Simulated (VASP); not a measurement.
Input of a VASP 6.6.1 run:

Contents of INCAR:

```
SYSTEM = NdAl2S
PREC = Accurate
ENCUT = 500
EDIFF = 1E-6
ISMEAR = 0
SIGMA = 0.1
LREAL = .False.
LASPH = .True.
NELM = 200
ALGO = Normal
ISIF = 2
LWAVE = .False.
LCHARG = .True.
GGA = PE
LELF = .True.
LVHAR = .True.
NBANDS = 20
GGA_COMPAT = .False.
LMAXMIX = 6
```

File KPOINTS:

```
regular mesh
0
Gamma
  4 4 4
  0 0 0
```

POSCAR

```
NdAl2S
1.0
    4.0478820978      0.0000000000      0.0000000000
    0.0000000000      4.0478820978      0.0000000000
    0.0000000000      0.0000000000      5.1595321000
Nd Al S
1 2 1
Direct
    0.0000000000      0.0000000000      0.2624962554
    0.5000000000      0.0000000000      0.7624144673
    0.0000000000      0.5000000000      0.7624144673
    0.5000000000      0.5000000000      1.2605463100
```

Potentials or basis: VASP PAW PBE potentials, release 64 (Nd_3, Al, S), 4f in core.

Run with:

```sh
$ cat potpaw_PBE.64/Nd_3/POTCAR potpaw_PBE.64/Al/POTCAR potpaw_PBE.64/S/POTCAR > POTCAR
$ mpirun -np 1 vasp_std > vasp.out
```

(1) Predict the pressure.

(2) Estimate the largest force.

Results:

(1) 0.1 GPa.

(2) 0.005 eV/Å.

Caveat: the k points lie up to 0.39 Å⁻¹ apart, too coarse for converged energies and pressures of a metal; the run has no spin polarisation.

Cost: the PBE single point behind this (4 atoms in its input) took 11 s (wall time) on one MPI rank of Intel Xeon 6975P-C (Granite Rapids). The host was shared with other jobs.
